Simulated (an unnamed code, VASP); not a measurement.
**Two plane-wave programs on W12O**

The input INCAR:

```
SYSTEM = W12O
  ALGO = Normal
  DIPOL = 0.5 0.5 0.306
  EDIFF = 1E-7
  ENCUT = 520
  GGA = PE
  IDIPOL = 3
  ISIF = 2
  ISMEAR = 0
  LASPH = .TRUE.
  LCHARG = .FALSE.
  LDIPOL = .TRUE.
  LREAL = .FALSE.
  LWAVE = .FALSE.
  NBANDS = 99
  NELM = 100
  PREC = Accurate
  SIGMA = 0.1
```

Contents of KPOINTS:

```
k-points
0
G
  5 5 1
  0 0 0
```

POSCAR

```
W12O
1.0
    5.5140853207      0.0000000000      0.0000000000
   -1.8380284402      5.1987294965      0.0000000000
    0.0000000000      0.0000000000     21.3560050645
W O
12 1
Direct
    0.2500000000      0.2500000000      0.1873009483
    0.2500000000      0.7500000000      0.1873009483
    0.7500000000      0.2500000000      0.1873009483
    0.7500000000      0.7500000000      0.1873009483
    0.0000000000      0.0000000000      0.2892877541
    0.0000000000      0.5000000000      0.2892877541
    0.5000000000      0.0000000000      0.2892877541
    0.5000000000      0.5000000000      0.2892877541
    0.2500000000      0.2500000000      0.3912719181
    0.2500000000      0.7500000000      0.3912719181
    0.7500000000      0.2500000000      0.3912719181
    0.7500000000      0.7500000000      0.3912719181
    0.5000000000      0.5000000000      0.5050572442
```

Input for the unnamed code:

```yaml
crystal:
  lattice:
    - [5.5140853207, 0.0, 0.0]
    - [-1.8380284402, 5.1987294965, 0.0]
    - [0.0, 0.0, 21.3560050645]
  atoms:
    - { symbol: W, position: [0.25, 0.25, 0.1873009483] }
    - { symbol: W, position: [0.25, 0.75, 0.1873009483] }
    - { symbol: W, position: [0.75, 0.25, 0.1873009483] }
    - { symbol: W, position: [0.75, 0.75, 0.1873009483] }
    - { symbol: W, position: [0.0, 0.0, 0.2892877541] }
    - { symbol: W, position: [0.0, 0.5, 0.2892877541] }
    - { symbol: W, position: [0.5, 0.0, 0.2892877541] }
    - { symbol: W, position: [0.5, 0.5, 0.2892877541] }
    - { symbol: W, position: [0.25, 0.25, 0.3912719181] }
    - { symbol: W, position: [0.25, 0.75, 0.3912719181] }
    - { symbol: W, position: [0.75, 0.25, 0.3912719181] }
    - { symbol: W, position: [0.75, 0.75, 0.3912719181] }
    - { symbol: O, position: [0.5, 0.5, 0.5050572442] }
basis:
  ecutwfc: 420
kpoints:
  mp_grid: { grid: [5, 5, 1] }
hamiltonian:
  xc: pbe
scf:
  occupations: { method: gaussian, width: 0.1 }
output:
  forces: true
  eigenvalues: true
efield:
  axis: 3
  dipole_correction: true
  ramp_width: 0.04
```

Alike in both runs: task single point; functional PBE; k mesh 5 × 5 × 1; occupations gaussian, width 0.1 eV; no spin polarisation.

|  | VASP | unnamed code |
| --- | --- | --- |
| version | VASP 6.6.1 | unnamed code |
| potentials or method | VASP PAW PBE potentials, release 64 (W_sv, O) | scalar-relativistic, plane waves, PAW |
| plane-wave cutoff (eV) | 520 | 420 |
| valence electrons in the cell | 174 | 174 |

The unnamed code gave:

| Property | Result |
| --- | --- |
| gap on the k mesh at the Fermi level (eV) | none |
| rms of the force components (eV/Å) | 0.780 |

Task: Estimate VASP's values.

Result: gap on the k mesh at the Fermi level (eV): none; rms of the force components (eV/Å): 0.783.

Atom by atom the forces differ by 0.014 eV/Å (rms over components). A gap of «none» marks a metal or a gap that the smearing closes. The functional is the same, so the differences come from potentials, cutoffs and numerics.

Neither program's run includes spin-orbit coupling.

Cost of the runs:

|  | unnamed code | VASP |
| --- | --- | --- |
| wall time | 12 s | not given |
| run on | 4 threads | 1 core |
| processor | Intel Xeon Platinum 8488C (Sapphire Rapids) | Intel Xeon 8259CL |
| launch command | `dft run input.yaml --threads 4 --pin off --max-ram 12288MiB --backend cpu --events-out ev --progress --plain --runs-dir out` | `mpirun -np 1 vasp_std > vasp.out` |

Each run was timed once on a host shared with other jobs, which can slow it. A time includes anything else that the run computed. The unnamed code was a development build. These times show the scale of the cost.
